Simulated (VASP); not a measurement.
# HfB3N: relaxation of cell and atoms with PBE

The system is HfB3N.

```
Hf B N
1.0
     2.57864    1.48878    2.74969
    -2.57864    1.48878    2.74969
     0.00000   -2.97756    2.74969
Hf B N
1 3 1
Direct
  0.00000 0.00000 0.00000
  0.50000 0.50000 0.00000
  0.00000 0.50000 0.50000
  0.50000 0.00000 0.50000
  0.50000 0.50000 0.50000
```

The cell was generated, and may not be a known phase.

```yaml
Program: VASP 6.6.1
Task: relaxation of cell and atoms
Functional: PBE
Potentials_or_basis: VASP PAW PBE potentials, release 64 (Hf_pv, B, N)
Cutoff: 600 eV
k_mesh: 4 × 4 × 4
Occupations: gaussian, width 0.2 eV
Spin: no spin polarisation
Dipole_correction: no
Further_INCAR_settings: ALGO = Normal; EDIFF = 1e-07; IBRION = 2; EDIFFG = -0.08; NSW = 36; ISIF = 3
```

```
Relaxed volume                        : 9.59 Å³/atom
Relaxed cell                          : a = 3.690 Å, b = 3.690 Å, c = 3.690 Å, α = 79.36°, β = 79.36°, γ = 79.36°
Space group after relaxing (to 0.1 Å) : R-3m (No. 166)
Energy gained by relaxing             : 343.6 meV/atom
Ionic steps                           : 5
Pressure after relaxing               : 0.1 GPa
Band gap on the k mesh                : zero (bands 12 and 13 overlap by 3.14 eV)
```

Stress tensor (GPa, compression positive):
```
 0.29  0.00  0.00
 0.00  0.29  0.00
 0.00  0.00 -0.27
```

The path:
```tsv
step	energy change (eV)	largest force (eV/Å)	pressure (GPa)	volume (Å³)
1	0.0000	0.0000	-28.56	63.34
2	-1.4571	0.0000	17.55	44.79
3	-1.6804	0.0000	-0.63	48.71
4	-1.7117	0.0000	-0.30	48.25
5	-1.7178	0.0000	0.10	47.95
```

Final structure:
```yaml
crystal:
  lattice:
    - [2.35632, 1.36042, 2.49310]
    - [-2.35632, 1.36042, 2.49310]
    - [0.00000, -2.72085, 2.49310]
  atoms:
    - { symbol: Hf, position: [0.00000, 0.00000, 0.00000] }
    - { symbol: B, position: [0.50000, 0.50000, 0.00000] }
    - { symbol: B, position: [0.00000, 0.50000, 0.50000] }
    - { symbol: B, position: [0.50000, 0.00000, 0.50000] }
    - { symbol: N, position: [0.50000, 0.50000, 0.50000] }
```

Levels at points of the mesh, in eV from the Fermi level:
| k point | band 8 | band 9 | band 10 | band 11 | band 12 | band 13 | band 14 | band 15 | band 16 |
| --- | --- | --- | --- | --- | --- | --- | --- | --- | --- |
| (0.00, 0.00, 0.00) | -6.61 | -4.46 | -4.46 | -0.18 | 0.92 | 0.92 | 1.36 | 1.36 | 2.41 |
| (0.50, 0.00, 0.00) | -4.48 | -2.61 | -2.40 | -2.13 | -0.42 | 1.10 | 1.58 | 1.70 | 1.89 |
| (0.50, 0.50, 0.00) | -5.88 | -5.26 | -1.89 | -1.27 | 0.39 | 1.37 | 3.33 | 3.44 | 3.59 |
| (0.50, 0.50, 0.50) | -4.75 | -2.69 | -2.69 | -0.05 | 1.52 | 1.52 | 4.04 | 4.04 | 4.20 |

Run time: 52 s on 1 thread of Intel Xeon 8481C, with other jobs on the host, peak memory 0.2 GiB.

Caveat: the k points lie up to 0.44 Å⁻¹ apart in the final cell, too coarse for converged energies and pressures of a metal; the volume moved by over 15 % at a fixed basis, so the end points are rough; spin-orbit coupling is left out, which moves the levels of the heavy elements.
